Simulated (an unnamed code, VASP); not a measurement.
C in VASP and in the unnamed code

```
C
1.0
     3.34383    0.00000    0.00000
    -1.67191    2.89584    0.00000
     0.00000    0.00000    2.04977
C
3
Direct
  0.00000 0.00000 0.00000
  0.33333 0.66667 0.50000
  0.66667 0.33333 0.50000
```

Alike in both runs: task relaxation of cell and atoms; functional revPBE; k mesh 11 × 11 × 15; occupations fermi-dirac, width 0.1 eV; no spin polarisation.

|  | VASP | unnamed code |
| --- | --- | --- |
| version | VASP 6.6.1 | unnamed code |
| potentials or method | VASP PAW PBE potentials, release 64 (C), cutoff 600 eV | plane waves (420 eV) with PAW, scalar-relativistic |
| valence electrons in the cell | 12 | 12 |

```csv
,VASP,unnamed code,unnamed code less VASP
relaxed volume (Å³/atom),9.32,23.69,+14.369
relaxed length of the cell vector where the two differ most in proportion (Å),5.014,7.983,+2.9696
```

VASP's potentials were made for PBE, not for revPBE. One of these differences is far larger than is usual between the two programs; its cause wasn't traced.

Noted on VASP's run: the volume moved by over 15 %.

Run times:

- unnamed code: 59 s of wall time on 2 threads of an Intel Xeon 6975P-C (Granite Rapids).

Each run was timed once on a host shared with other jobs, which can slow it. The unnamed code's time covers its whole relaxation, of 59 steps. The unnamed code was a development build. These times show the scale of the cost.
